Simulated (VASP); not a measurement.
Crystal: AlNi.

```xyz
2
Lattice="1.9387 -1.9532 0.0000 1.9387 1.9532 0.0000 0.0000 0.0000 3.0994" Properties=species:S:1:pos:R:3 pbc="T T T"
Ni    1.9387    0.0000    1.5497
Al    0.0000    0.0000    0.0000
```

| Item | Value |
| --- | --- |
| Program | VASP 6.6.1 |
| Task | relaxation of cell and atoms |
| Functional | PBEsol |
| Potentials or basis | VASP PAW PBE potentials, release 64 (Ni, Al) |
| Cutoff | 600 eV |
| k mesh | 10 × 10 × 9 |
| Occupations | fermi-dirac, width 0.05 eV |
| Spin | collinear spin, ferromagnetic start |
| Starting moments | [1.0, 0.0] μB |

At the start: pressure 0.6 GPa; volume 11.74 Å³/atom.

Task: Where does the relaxation end?

Result: Over 9 steps the energy falls by 21.8 meV/atom and the volume is 11.73 Å³/atom (-0.1 %); space group P4/mmm (No. 123, to 0.1 Å) before, Pm-3m (No. 221, to 0.1 Å); moment 0.00 μB per cell.

Step by step:
```csv
step,energy change (eV),largest force (eV/Å),pressure (GPa),volume (Å³)
1,0.0000,0.0000,0.61,23.47
2,-0.0170,0.0000,-0.67,23.62
3,-0.0346,0.0000,-2.91,23.90
4,-0.0424,0.0000,0.99,23.33
5,-0.0424,0.0000,0.74,23.37
6,-0.0434,0.0000,0.33,23.41
7,-0.0435,0.0000,0.23,23.43
8,-0.0435,0.0000,-0.16,23.48
9,-0.0435,0.0000,0.00,23.46
```

Final structure:
```
Ni Al
1.0
     2.02192   -2.02246    0.00000
     2.02192    2.02246    0.00000
     0.00000    0.00000    2.86817
Ni Al
1 1
Direct
  0.50000 0.50000 0.50000
  0.00000 0.00000 0.00000
```

Caveat: the moments typed at the start vanished in this run; the PAW data sets were made with another functional, which shifts forces and pressure a little.

Run time: the PBEsol cell relaxation behind this (2 atoms in its input) took 3.6 min on one MPI rank of Intel Xeon Platinum 8488C (Sapphire Rapids). The command was `mpirun -np 1 vasp_std > vasp.out`. The host was shared with other jobs, which can slow a run.
